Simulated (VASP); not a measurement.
Write the native input for VASP 6.6.1 that does the following.

- Task: electric field gradients
- Functional: PBE
- Potentials or basis: VASP PAW PBE potentials, release 64 (Si, N)
- Cutoff: 520 eV
- k mesh: 4 × 4 × 10
- Occupations: fermi-dirac, width 0.02 eV
- Spin: no spin polarisation
- Dipole correction: no
- Further INCAR settings: ALGO = Normal; EDIFF = 1e-08; NBANDS = 45

The structure of Si3N4 lies in POSCAR:

```
Si3N4
1.0
    7.6044000000      0.0000000000      0.0000000000
   -3.8022000000      6.5856035805      0.0000000000
    0.0000000000      0.0000000000      2.9063000000
Si N
6 8
Direct
    0.7684730000      0.1745550000      0.2500000000
    0.5939180000      0.7684730000      0.7500000000
    0.8254450000      0.5939180000      0.2500000000
    0.2315270000      0.8254450000      0.7500000000
    0.4060820000      0.2315270000      0.2500000000
    0.1745550000      0.4060820000      0.7500000000
    0.0305500000      0.3302800000      0.2500000000
    0.7002700000      0.0305500000      0.7500000000
    0.6697200000      0.7002700000      0.2500000000
    0.9694500000      0.6697200000      0.7500000000
    0.2997300000      0.9694500000      0.2500000000
    0.3302800000      0.2997300000      0.7500000000
    0.6666666667      0.3333333333      0.2500000000
    0.3333333333      0.6666666667      0.7500000000
```

These files were run (other wordings do the same):

INCAR

```
SYSTEM = Si3N4
ALGO     = Normal         ! electronic algorithm
EDIFF    = 1E-8           ! SCF threshold, eV
ENCUT    = 520            ! plane-wave cutoff, eV
GGA      = PE             ! functional
ISIF     = 2              ! what is computed and relaxed
ISMEAR   = -1             ! smearing method
LASPH    = .True.         ! aspherical terms in the spheres
LCHARG   = .False.        ! write CHGCAR
LEFG     = .True.       
LREAL    = .False.        ! projectors in reciprocal space
LWAVE    = .False.        ! write WAVECAR
NBANDS   = 45             ! bands
NELM     = 80             ! most SCF steps
PREC     = Accurate       ! precision mode
SIGMA    = 0.02           ! smearing width, eV
```

KPOINTS

```
k-points
0
Gamma
  4 4 10
  0 0 0
```

Potentials or basis: VASP PAW PBE potentials, release 64 (Si, N).

Run with:

```console
$ cat potpaw_PBE.64/Si/POTCAR potpaw_PBE.64/N/POTCAR > POTCAR
$ mpirun -np 1 vasp_std > vasp.out
```

It gave:

* Pressure: 5.3 GPa
* Largest force: 0.061 eV/Å
* Band gap on the k mesh: 4.32 eV (least direct gap 4.51 eV)
* Largest electric field gradient by atom: Si +9.7; N -46.7, -46.3 (each value once) V/Å²

Caveat: the cell stands under pressure; without QUAD_EFG the Cq values of the log hold for a quadrupole moment of 1 mb, not for the nuclei.

Run time: 3.1 min on 1 thread of Intel(R) Xeon(R) Platinum 8559C (Emerald Rapids) (shared host), peak memory 0.33 GiB.
